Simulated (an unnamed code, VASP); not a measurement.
# MgSe: VASP beside the unnamed code

```xyz
2
Lattice="0.0000 2.7716 2.7716 2.7716 0.0000 2.7716 2.7716 2.7716 0.0000" Properties=species:S:1:pos:R:3 pbc="T T T"
Mg    0.0000    0.0000    0.0000
Se    2.7716    2.7716    2.7716
```

Alike in both runs: task single point; functional BLYP; k mesh 8 × 8 × 8; occupations gaussian, width 0.05 eV; no spin polarisation.

|  | VASP | unnamed code |
| --- | --- | --- |
| version | VASP 6.6.1 | unnamed code |
| potentials or method | VASP PAW PBE potentials, release 64 (Mg, Se) | scalar-relativistic, plane waves, PAW |
| plane-wave cutoff (eV) | 600 | 420 |
| valence electrons in the cell | 8 | 26 |

```csv
,VASP,unnamed code,unnamed code less VASP
gap on the k mesh at the Fermi level (eV),1.77,1.79,+0.019
least direct gap on the mesh (eV),2.43,2.41,-0.018
pressure (GPa),1.1,1.1,-0.02
```

VASP's potentials were made for PBE, not for BLYP. With one functional, cell and mesh, what is left measures potentials, basis and numerics. VASP's potentials hold 8 valence electrons a cell and the unnamed code's 26, so a difference there can come from the potentials and not from the codes.

How long it took:

- unnamed code: 0.5 s of wall time on 4 threads of an Arm Neoverse V1, started by `dft run input.yaml --threads 4 --pin off --max-ram 8192MiB --backend cpu --events-out ev --progress --plain --runs-dir out`.

Each time is that of a single run on a host shared with other jobs, which can slow it. A run may also have computed things that aren't shown. The unnamed code was a development build.
